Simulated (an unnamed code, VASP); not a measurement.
**AlFe in VASP and in the unnamed code**

Contents of INCAR:

```
PREC = Accurate ; ENCUT = 520
EDIFF = 1E-6 ; ISMEAR = 0
SIGMA = 0.15 ; LREAL = False
LASPH = True ; NELM = 150
ALGO = Fast ; ISIF = 2
LWAVE = False ; LCHARG = False
ISPIN = 2 ; MAGMOM = 0 0.75
LORBIT = 11 ; LMAXMIX = 4
GGA = PS ; NBANDS = 16
```

File KPOINTS:

```
regular mesh
0
Gamma
  18 18 18
```

File POSCAR:

```
AlFe
1.0
    2.4466998869      0.0000000000      0.0000000000
    0.0000000000      2.4466998869      0.0000000000
    0.0000000000      0.0000000000      3.2313565406
Al Fe
1 1
Direct
    0.0000000000      0.0000000000      0.0000000000
    0.5000000000      0.5000000000      0.5000000000
```

Input for the unnamed code:

```yaml
crystal:
  lattice:
    - [2.4466998869, 0.0, 0.0]
    - [0.0, 2.4466998869, 0.0]
    - [0.0, 0.0, 3.2313565406]
  atoms:
    - { symbol: Al, position: [0.0, 0.0, 0.0] }
    - { symbol: Fe, position: [0.5, 0.5, 0.5], spin: 0.75 }
basis:
  ecutwfc: 520.0
kpoints:
  mp_grid: { grid: [18, 18, 18] }
hamiltonian:
  xc: pbesol
scf:
  occupations: { method: gaussian, width: 0.15 }
output:
  forces: true
  stress: true
  eigenvalues: true
  populations: true
magnetization:
  spin_polarized: true
```

Alike in both runs: task single point; functional PBEsol; k mesh 18 × 18 × 18; occupations gaussian, width 0.15 eV; collinear spin.

|  | VASP | unnamed code |
| --- | --- | --- |
| version | VASP 6.6.1 | unnamed code |
| potentials or method | VASP PAW PBE potentials, release 64 (Al, Fe) | scalar-relativistic, plane waves, PAW |
| plane-wave cutoff (eV) | 520 | 520 |
| valence electrons in the cell | 11 | 19 |

VASP gave:

| Quantity | Value |
| --- | --- |
| gap on the k mesh at the Fermi level (eV) | none |
| net moment per atom (μB) | 0.59 |
| size of the moment on the site where the two differ most (μB) | 1.20 |

Q: Which values does the unnamed code return?

A: gap on the k mesh at the Fermi level (eV): none; net moment per atom (μB): 0.59; size of the moment on the site where the two differ most (μB): 1.18.

VASP's potentials were made for PBE, not for PBEsol. Site moments also hang on the region over which each program counts them. A gap of «none» marks a metal or a gap that the smearing closes. The functional is the same, so the differences come from potentials, cutoffs and numerics. VASP's potentials hold 11 valence electrons a cell and the unnamed code's 19, so a difference there can come from the potentials and not from the codes.

Run times:

- unnamed code: 29 s of wall time on 1 thread of an Arm Neoverse V2, started by `dft run input.yaml --threads 1 --pin off --max-ram 2048MiB --backend cpu --events-out ev --progress --plain --runs-dir out`.

Each run was timed once on a shared host, so it is rough. A time includes anything else that the run computed. The unnamed code was a development build. These times show the scale of the cost.
